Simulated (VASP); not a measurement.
# Al3BP4 (P-43m) in VASP: a series of runs

Runs on Al3BP4. Level: PBE. Tasks: single point, relaxation of cell and atoms.

Program: VASP 6.6.1. These are calculated values, not measurements. Logs are shortened: lines on timing, memory, paths and dates and some standing lists are left out, and cuts for length are marked.

## 1. The cell of the first run

Symmetry: P-43m, No. 215, cubic system. Conventional cell: a = 5.277 Å, b = 5.277 Å, c = 5.277 Å, α = 90.00°, β = 90.00°, γ = 90.00°. Al (site symmetry -42m) has 4 P at 2.37 Å within 3.1 Å. Within 2.7 Å of B (site symmetry -43m) lie 4 P at 2.06 Å. P (site symmetry 3m) has 1 B at 2.06 Å and 3 Al at 2.37 Å within 2.7 Å.

The cell was generated, and may not be a known phase.

## 2. Single point, PBE

File INCAR:

```
PREC     = Accurate       # precision mode
ENCUT    = 500            # plane-wave cutoff, eV
EDIFF    = 1E-6           # SCF threshold, eV
ISMEAR   = 0              # smearing method
SIGMA    = 0.02           # smearing width, eV
LREAL    = False          # projectors in reciprocal space
LASPH    = True           # aspherical terms in the spheres
NELM     = 120            # most SCF steps
ALGO     = Normal         # electronic algorithm
ISIF     = 2              # what is computed and relaxed
LWAVE    = False          # write WAVECAR
LCHARG   = False          # write CHGCAR
GGA      = PE             # functional
NBANDS   = 26             # bands
GGA_COMPAT= False
```

File KPOINTS:

```
regular mesh
0
Gamma
  6 6 6
```

File POSCAR:

```
Al3BP4
1.0
    5.2769515351      0.0000000000      0.0000000000
    0.0000000000      5.2769515351      0.0000000000
    0.0000000000      0.0000000000      5.2769515351
Al B P
3 1 4
Direct
    0.0000000000      0.5000000000      0.5000000000
    0.5000000000      0.5000000000      0.0000000000
    0.5000000000      0.0000000000      0.5000000000
    0.0000000000      0.0000000000      0.0000000000
    0.7740778100      0.7740778100      0.2259221900
    0.7740778100      0.2259221900      0.7740778100
    0.2259221900      0.7740778100      0.7740778100
    0.2259221900      0.2259221900      0.2259221900
```

Potentials or basis: VASP PAW PBE potentials, release 64 (Al, B, P).

Launch:

```console
$ cat potpaw_PBE.64/Al/POTCAR potpaw_PBE.64/B/POTCAR potpaw_PBE.64/P/POTCAR > POTCAR
$ mpirun -np 1 vasp_std > vasp.out
```

OUTCAR:

```text
PREC = Accurate
   ENCUT = 500
   EDIFF = 1E-6
   ISMEAR = 0
   LREAL = False
   LASPH = True
   NELM = 120
   ISIF = 2
   GGA = PE

 ion  position               nearest neighbor table
   1  0.000  0.500  0.500-   5 2.37   6 2.37   7 2.37   8 2.37
   2  0.500  0.500  0.000-   5 2.37   6 2.37   7 2.37   8 2.37
   3  0.500  0.000  0.500-   5 2.37   6 2.37   7 2.37   8 2.37
   4  0.000  0.000  0.000-   5 2.06   6 2.06   7 2.06   8 2.06
   5  0.774  0.774  0.226-   4 2.06   2 2.37   3 2.37   1 2.37
   6  0.774  0.226  0.774-   4 2.06   2 2.37   3 2.37   1 2.37
   7  0.226  0.774  0.774-   4 2.06   2 2.37   3 2.37   1 2.37
   8  0.226  0.226  0.226-   4 2.06   2 2.37   3 2.37   1 2.37

  LATTYP: Found a simple cubic cell.
 ALAT       =     5.2769515351

  Lattice vectors:

 A1 = (   5.2769515351,   0.0000000000,   0.0000000000)
 A2 = (   0.0000000000,   5.2769515351,   0.0000000000)
 A3 = (   0.0000000000,   0.0000000000,   5.2769515351)

Analysis of symmetry for initial positions (statically):
=====================================================================
 Subroutine PRICEL returns:
 Original cell was already a primitive cell.

 Routine SETGRP: Setting up the symmetry group for a
 simple cubic supercell.

 Subroutine GETGRP returns: Found 24 space group operations
 (whereof 24 operations were pure point group operations)
 out of a pool of 48 trial point group operations.

The static configuration has the point symmetry T_d .

Analysis of symmetry for dynamics (positions and initial velocities):
=====================================================================
 Subroutine PRICEL returns:
 Original cell was already a primitive cell.

 Routine SETGRP: Setting up the symmetry group for a
 simple cubic supercell.

 Subroutine GETGRP returns: Found 24 space group operations
 (whereof 24 operations were pure point group operations)
 out of a pool of 48 trial point group operations.

The dynamic configuration has the point symmetry T_d .

 Subroutine INISYM returns: Found 24 space group operations
 (whereof 24 operations are pure point group operations),
 and found     1 'primitive' translations

[... 101 lines left out ...]
   EDIFF  = 0.1E-05   stopping-criterion for ELM
   LREAL  =      F    real-space projection
   EDIFFG = 0.1E-04   stopping-criterion for IOM
   NSW    =      0    number of steps for IOM
   IBRION =     -1    ionic relax: 0-MD 1-quasi-New 2-CG
   NFREE  =      0    steps in history (QN), initial steepest desc. (CG)
   ISIF   =      2    stress and relaxation
   ISYM   =      2    0-nonsym 1-usesym 2-fastsym
   POTIM  = 0.5000    time-step for ionic-motion
   TEBEG  =    0.0;   TEEND  =   0.0 temperature during run
   PSTRESS=    0.0 pullay stress
   NELECT =      32.0000    total number of electrons
   NUPDOWN=      -1.0000    fix difference up-down
   EMIN   =  10.00;   EMAX   =-10.00  energy-range for DOS
   EFERMI =   0.00;   METHOD = LEGACY
   ISMEAR =     0;   SIGMA  =   0.02  broadening in eV -4-tet -1-fermi 0-gaus
   EFERMI_NEDOS =   21; number of points for ismear=-14 and -15
   IALGO  =     38    algorithm
   IMIX   =      4    mixing-type and parameters
     AMIX     =   0.40;   BMIX     =  1.00
     AMIX_MAG =   1.60;   BMIX_MAG =  1.00
  volume/ion in A,a.u.               =      18.37       123.95
  Fermi-wavevector in a.u.,A,eV,Ry     =   0.984937  1.861261 13.199020  0.970101
  Thomas-Fermi vector in A             =   2.116207
   LORBIT       =      0    0 simple, 1 ext, 2 COOP (PROOUT), +10 PAW based schemes
   GGA     = PE    functional components
   LHFCALC =     F    Hartree Fock is set to
   AEXX    =    0.0000 exact exchange contribution
   IVDW    =     0    specifies the selected vdW correction
   LEPSILON=     F    determine dielectric tensor
   LRPA    =     F    only Hartree local field effects (RPA)
 non-spin polarized calculation
 Gauss-broadening in eV      SIGMA  =   0.02
  energy-cutoff  :      500.00
  volume of cell :      146.94
 maximum number of plane-waves:      3771
 NGX is ok and might be reduce to    40
   NGX = 19   NGY = 19   NGZ = 19

 number of electron      32.0000002 magnetization

 Free energy of the ion-electron system (eV)
  ---------------------------------------------------
  ext. energy  EPLUGINS =         0.00000000
  ---------------------------------------------------
  free energy    TOTEN  =       -42.77311234 eV

  energy without entropy =      -42.77311234  energy(sigma->0) =      -42.77311234

 E-fermi :   5.2797     XC(G=0):  -9.4880

 val. band max:        5.1719892807   @ k =   0.0000   0.0000   0.0000
 cond. band min:       6.2088855042   @ k =   0.5000   0.5000   0.5000
 fundamental gap:      1.0368962235
 Fermi energy:         5.2796738291

 k-point     1 :       0.0000    0.0000    0.0000
  band No.  band energies     occupation
      1      -7.3267      2.00000
      2      -4.3871      2.00000
      3      -4.3871      2.00000
      4      -4.3871      2.00000
      5      -2.1207      2.00000
      6      -0.3623      2.00000
[... 569 lines left out ...]
     25       9.9378      0.00000
     26      10.1512      0.00000

------------------------ aborting loop because EDIFF is reached ----------------------------------------

  FORCE on cell =-STRESS in cart. coord.  units (eV):
  Direction    XX          YY          ZZ          XY          YZ          ZX
  --------------------------------------------------------------------------------------
  -------------------------------------------------------------------------------------
  Total       -0.1033243     -0.1033243     -0.1033243      0.0000000      0.0000000      0.0000000
  in kB       -1.1265846     -1.1265846     -1.1265846      0.0000000      0.0000000      0.0000000
  external PRESSURE =      -1.1265846 kB  Pullay stress =       0.0000000 kB

 VOLUME and BASIS-vectors are now :
 -----------------------------------------------------------------------------
  energy-cutoff  :      500.00
  volume of cell :      146.94
      direct lattice vectors                 reciprocal lattice vectors
     5.276951535  0.000000000  0.000000000     0.189503351  0.000000000  0.000000000
     0.000000000  5.276951535  0.000000000     0.000000000  0.189503351  0.000000000
     0.000000000  0.000000000  5.276951535     0.000000000  0.000000000  0.189503351

 POSITION                                       TOTAL-FORCE (eV/Angst)
 -----------------------------------------------------------------------------------
      0.00000      2.63848      2.63848         0.000000      0.000000      0.000000
      2.63848      2.63848      0.00000         0.000000      0.000000      0.000000
      2.63848      0.00000      2.63848         0.000000      0.000000      0.000000
      0.00000      0.00000      0.00000         0.000000      0.000000      0.000000
      4.08477      4.08477      1.19218        -0.001034     -0.001034      0.001034
      4.08477      1.19218      4.08477        -0.001034      0.001034     -0.001034
      1.19218      4.08477      4.08477         0.001034     -0.001034     -0.001034
      1.19218      1.19218      1.19218         0.001034      0.001034      0.001034
 -----------------------------------------------------------------------------------
    total drift:                                0.000000      0.000000      0.000000

  FREE ENERGIE OF THE ION-ELECTRON SYSTEM (eV)
  ---------------------------------------------------
  free  energy   TOTEN  =       -42.7731123406 eV

  energy  without entropy=      -42.7731123406  energy(sigma->0) =      -42.77311234
```

OSZICAR:

```text
N       E                     dE             d eps       ncg     rms          rms(c)
DAV:   1     0.817642380346E+02    0.81764E+02   -0.12235E+04  1040   0.101E+03
DAV:   2    -0.367755618538E+02   -0.11854E+03   -0.10922E+03  1378   0.154E+02
DAV:   3    -0.439061372289E+02   -0.71306E+01   -0.70586E+01  1360   0.376E+01
DAV:   4    -0.440145512616E+02   -0.10841E+00   -0.10822E+00  1256   0.561E+00
DAV:   5    -0.440171192553E+02   -0.25680E-02   -0.25665E-02  1360   0.859E-01    0.952E+00
DAV:   6    -0.429740598667E+02    0.10431E+01   -0.12406E+00  1172   0.455E+00    0.596E+00
DAV:   7    -0.427712749071E+02    0.20278E+00   -0.69307E-01  1336   0.331E+00    0.228E+00
DAV:   8    -0.427717368113E+02   -0.46190E-03   -0.42681E-02  1276   0.103E+00    0.471E-01
DAV:   9    -0.427726291377E+02   -0.89233E-03   -0.77958E-03  1224   0.445E-01    0.205E-01
DAV:  10    -0.427730871047E+02   -0.45797E-03   -0.20249E-03  1282   0.189E-01    0.808E-02
DAV:  11    -0.427730691275E+02    0.17977E-04   -0.24596E-04  1242   0.668E-02    0.382E-02
DAV:  12    -0.427731098789E+02   -0.40751E-04   -0.53169E-05  1196   0.334E-02    0.108E-02
DAV:  13    -0.427731118769E+02   -0.19979E-05   -0.66771E-06  1254   0.133E-02    0.387E-03
DAV:  14    -0.427731123406E+02   -0.46372E-06   -0.81029E-07   818   0.467E-03
   1 F= -.42773112E+02 E0= -.42773112E+02  d E =-.402686E-16
```

Wall time 46 s (1 thread of Intel Xeon 8481C, shared host); peak memory 0.26 GiB.

Results:

```yaml
Free_energy: -42.7731 eV
Pressure: -0.1 GPa
Band_gap_on_the_k_mesh: 1.04 eV (least direct gap 1.42 eV)
```

Levels at points of the mesh, in eV from the valence-band top:
| k point | band 13 | band 14 | band 15 | band 16 | band 17 | band 18 | band 19 | band 20 |
| --- | --- | --- | --- | --- | --- | --- | --- | --- |
| (0.00, 0.00, 0.00) | -2.24 | 0.00 | 0.00 | 0.00 | 1.42 | 1.42 | 1.42 | 1.51 |
| (0.50, 0.00, 0.00) | -1.92 | -1.92 | -1.05 | -1.05 | 1.91 | 2.40 | 3.76 | 4.13 |
| (0.50, 0.50, 0.00) | -1.48 | -1.48 | -1.00 | -0.47 | 2.59 | 2.76 | 3.91 | 3.91 |
| (0.50, 0.50, 0.50) | -0.74 | -0.74 | -0.57 | -0.57 | 1.04 | 2.97 | 2.97 | 2.97 |

## 3. Relaxation of cell and atoms, PBE

This run uses another cell than the first one, of 18.28 Å³/atom.

File INCAR:

```
SYSTEM = Al3BP4
  ALGO = Normal
  EDIFF = 1E-7
  EDIFFG = -0.08
  ENCUT = 500
  GGA = PE
  GGA_COMPAT = .FALSE.
  IBRION = 2
  ISIF = 3
  ISMEAR = 0
  LASPH = .TRUE.
  LCHARG = .FALSE.
  LREAL = .FALSE.
  LWAVE = .FALSE.
  NELM = 120
  NELMIN = 4
  NSW = 36
  PREC = Accurate
  SIGMA = 0.2
```

File KPOINTS:

```
k-points
0
G
  3 3 3
  0 0 0
```

File POSCAR:

```
Al3BP4
1.0
    5.2681024200      0.0000000000      0.0000000000
    0.0000000000      5.2681024200      0.0000000000
    0.0000000000      0.0000000000      5.2681024200
Al B P
3 1 4
Direct
    0.5000000000      0.0000000000      0.0000000000
    0.0000000000      0.0000000000      0.5000000000
    0.0000000000      0.5000000000      0.0000000000
    0.0000000000      0.0000000000      0.0000000000
    0.2500729300      0.2500729300      0.2500729300
    0.7499270700      0.7499270700      0.2500729300
    0.7499270700      0.2500729300      0.7499270700
    0.2500729300      0.7499270700      0.7499270700
```

Potentials or basis: VASP PAW PBE potentials, release 64 (Al, B, P).

Launch:

```console
$ cat potpaw_PBE.64/Al/POTCAR potpaw_PBE.64/B/POTCAR potpaw_PBE.64/P/POTCAR > POTCAR
$ mpirun -np 1 vasp_std > vasp.out
```

OUTCAR:

```text
SYSTEM = Al3BP4
   EDIFF = 1E-7
   EDIFFG = -0.08
   ENCUT = 500
   GGA = PE
   IBRION = 2
   ISIF = 3
   ISMEAR = 0
   LASPH = .TRUE.
   LREAL = .FALSE.
   NELM = 120
   NELMIN = 4
   NSW = 36
   PREC = Accurate

 ion  position               nearest neighbor table
   1  0.500  0.000  0.000-   5 2.28   6 2.28   7 2.28   8 2.28   4 2.63   4 2.63
   2  0.000  0.000  0.500-   5 2.28   6 2.28   7 2.28   8 2.28   4 2.63   4 2.63
   3  0.000  0.500  0.000-   5 2.28   6 2.28   7 2.28   8 2.28   4 2.63   4 2.63
   4  0.000  0.000  0.000-   5 2.28   6 2.28   7 2.28   8 2.28   2 2.63   3 2.63   1 2.63   2 2.63
                             3 2.63   1 2.63
   5  0.250  0.250  0.250-   1 2.28   2 2.28   3 2.28   4 2.28
   6  0.750  0.750  0.250-   1 2.28   2 2.28   3 2.28   4 2.28
   7  0.750  0.250  0.750-   1 2.28   2 2.28   3 2.28   4 2.28
   8  0.250  0.750  0.750-   1 2.28   2 2.28   3 2.28   4 2.28

  LATTYP: Found a simple cubic cell.
 ALAT       =     5.2681024200

[... 399 lines left out ...]

[... ionic steps 4 to 7 ...]

--------------------------------------- Ionic step        8  -------------------------------------------

 number of electron      32.0000004 magnetization

------------------------ aborting loop because EDIFF is reached ----------------------------------------
[... 79 lines left out ...]
--------------------------------------- Ionic step       10  -------------------------------------------

 number of electron      31.9999999 magnetization

 Free energy of the ion-electron system (eV)
  ---------------------------------------------------
  ext. energy  EPLUGINS =         0.00000000
  ---------------------------------------------------
  free energy    TOTEN  =       -41.11815355 eV

  energy without entropy =      -41.11815353  energy(sigma->0) =      -41.11815354

 E-fermi :   3.6502     XC(G=0):  -8.2533

 val. band max:        2.8664564797   @ k =   0.0000   0.0000   0.0000
 cond. band min:       4.3697163295   @ k =   0.0000   0.0000   0.0000
 fundamental gap:      1.5032598498
 Fermi energy:         3.6501730729

 k-point     1 :       0.0000    0.0000    0.0000
  band No.  band energies     occupation
      1      -9.3440      2.00000
      2      -6.5365      2.00000
      3      -6.5365      2.00000
      4      -6.5365      2.00000
      5      -2.6296      2.00000
      6      -2.6296      2.00000
[... 120 lines left out ...]
  FREE ENERGIE OF THE ION-ELECTRON SYSTEM (eV)
  ---------------------------------------------------
  free  energy   TOTEN  =       -41.1181535522 eV

  energy  without entropy=      -41.1181535295  energy(sigma->0) =      -41.11815354

 reached required accuracy - stopping structural energy minimisation
```

OSZICAR:

```text
N       E                     dE             d eps       ncg     rms          rms(c)
DAV:   1     0.104698784872E+03    0.10470E+03   -0.12817E+04   168   0.126E+03
DAV:   2    -0.328113152652E+02   -0.13751E+03   -0.13075E+03   230   0.177E+02
DAV:   3    -0.413936436275E+02   -0.85823E+01   -0.84492E+01   216   0.475E+01
[... 127 lines left out ...]
DAV:   7    -0.411181521527E+02   -0.52489E-05   -0.14805E-05   193   0.202E-02    0.103E-02
DAV:   8    -0.411181531759E+02   -0.10232E-05   -0.18234E-06   183   0.746E-03    0.485E-03
DAV:   9    -0.411181538076E+02   -0.63177E-06   -0.97725E-07   188   0.556E-03    0.337E-03
DAV:  10    -0.411181535935E+02    0.21414E-06   -0.48276E-08   124   0.137E-03    0.771E-04
DAV:  11    -0.411181535522E+02    0.41320E-07   -0.31451E-08   119   0.107E-03
  10 F= -.41118154E+02 E0= -.41118154E+02  d E =-.162631E-01
```

Wall time 2.6 min (1 thread of Intel Xeon 8481C, shared host); peak memory 0.24 GiB.

What came out:

* Free energy: -41.1182 eV
* Relaxed volume: 22.82 Å³/atom
* Relaxed cell: a = 5.673 Å, b = 5.673 Å, c = 5.673 Å, α = 90.00°, β = 90.00°, γ = 90.00°
* Space group after relaxing (to 0.1 Å): P-43m (No. 215)
* Energy gained by relaxing: 123.3 meV/atom
* Ionic steps: 10
* Pressure after relaxing: 0.0 GPa
* Largest force after relaxing: 0.007 eV/Å
* Band gap on the k mesh: 1.50 eV

Forces on the atoms (eV/Å):
```
Al   0.000  0.000  0.000
Al   0.000  0.000  0.000
Al   0.000  0.000  0.000
B    0.000  0.000  0.000
P   -0.004 -0.004 -0.004
P    0.004  0.004 -0.004
P    0.004 -0.004  0.004
P   -0.004  0.004  0.004
```

Step by step:
```
step  energy change (eV)  largest force (eV/Å)  pressure (GPa)  volume (Å³)
   1              0.0000                0.4244            6.65       146.21
   2             -0.2535                1.1838           -2.31       162.85
   3             -0.2692                1.0472           -0.78       159.33
   4             -0.4696                0.9037           -0.61       162.52
   5             -0.8884                0.3651            0.30       172.34
   6             -0.3373                2.0607            4.44       193.16
   7             -0.9641                0.0010            1.18       176.39
   8             -0.9703                0.1343            1.42       177.99
   9             -0.9389                0.2386           -2.20       190.71
  10             -0.9865                0.0065           -0.02       182.59
```

Final structure:
```cif
data_structure
_symmetry_space_group_name_H-M 'P 1'
_symmetry_Int_Tables_number 1
_cell_length_a 5.6732
_cell_length_b 5.6732
_cell_length_c 5.6732
_cell_angle_alpha 90.000
_cell_angle_beta 90.000
_cell_angle_gamma 90.000
_cell_volume 182.59
loop_
_atom_site_label
_atom_site_type_symbol
_atom_site_fract_x
_atom_site_fract_y
_atom_site_fract_z
_atom_site_occupancy
Al1 Al 0.50000 0.00000 0.00000 1
Al2 Al 0.00000 0.00000 0.50000 1
Al3 Al 0.00000 0.50000 0.00000 1
B1 B 0.00000 0.00000 0.00000 1
P1 P 0.21325 0.21325 0.21325 1
P2 P 0.78675 0.78675 0.21325 1
P3 P 0.78675 0.21325 0.78675 1
P4 P 0.21325 0.78675 0.78675 1
```

Levels at points of the mesh, in eV from the valence-band top:
```csv
k point,band 14,band 15,band 16,band 17,band 18,band 19
"(0.00, 0.00, 0.00)",0.00,0.00,0.00,1.50,2.40,2.40
```

Caveat: the volume moved by over 15 % at a fixed basis, so the end points are rough; an odd mesh through Γ misses points on the zone boundary, where band edges can lie.
